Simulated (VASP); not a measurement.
Write the native input for VASP 6.6.1 that does the following.

```yaml
Task: relaxation of cell and atoms
Functional: PBE
Potentials_or_basis: VASP PAW PBE potentials, release 64 (Pr, F)
Cutoff: 600 eV
k_mesh: 6 × 6 × 4
Occupations: gaussian, width 0.1 eV
Spin: no spin polarisation
Dipole_correction: no
Further_INCAR_settings: ALGO = Normal; EDIFF = 1e-06; IBRION = 2; EDIFFG = -0.04; NSW = 90; ISIF = 3
```

The structure of Pr2F3 lies in POSCAR:

```
Pr2F3
1.0
    3.9975832100      0.0000000000      0.0000000000
   -1.9987916100      3.4620086100      0.0000000000
    0.0000000000      0.0000000000      6.2558086300
Pr F
2 3
Direct
    0.6666666700      0.3333333300      0.7521399300
    0.3333333300      0.6666666700      0.2478600700
    0.6666666700      0.3333333300      0.3548371500
    0.3333333300      0.6666666700      0.6451628500
    0.0000000000      0.0000000000      0.0000000000
```

The cell was generated, and may not be a known phase.

The input as run:

INCAR

```
PREC = Accurate ; ENCUT = 600
EDIFF = 1E-6 ; ISMEAR = 0
SIGMA = 0.1 ; LREAL = F
LASPH = T ; NELM = 60
ALGO = Normal ; ISIF = 3
LWAVE = F ; LCHARG = F
GGA = PE ; IBRION = 2
NSW = 90 ; EDIFFG = -0.04
```

KPOINTS

```
Automatic mesh
0
Gamma
  6 6 4
```

Potentials or basis: VASP PAW PBE potentials, release 64 (Pr, F).

The run is started by

```console
$ cat potpaw_PBE.64/Pr/POTCAR potpaw_PBE.64/F/POTCAR > POTCAR
$ mpirun -np 1 vasp_std > vasp.out
```

It gave:

```
Relaxed volume                        : 16.03 Å³/atom
Relaxed cell                          : a = 3.657 Å, b = 3.657 Å, c = 6.918 Å, α = 90.00°, β = 90.00°, γ = 120.00°
Space group after relaxing (to 0.1 Å) : P-3m1 (No. 164)
Energy gained by relaxing             : 90.1 meV/atom
Ionic steps                           : 20
Pressure after relaxing               : 0.1 GPa
Largest force after relaxing          : 0.033 eV/Å
Band gap on the k mesh                : zero (an odd number of electrons rules out a gap without spin polarisation)
```

Caveat: the highest band is partly filled, so the run has too few bands; spin-orbit coupling is left out, which moves the levels of the heavy elements; an odd number of electrons without spin polarisation forces a metal; a magnetic or distorted state may lie lower; the run has no spin polarisation; semilocal functionals describe open f shells poorly, which spoils levels, moments and volumes.

Run time: 17 min on 1 thread of Intel(R) Xeon(R) 6975P-C (Granite Rapids), on a shared host, peak memory 0.27 GiB.
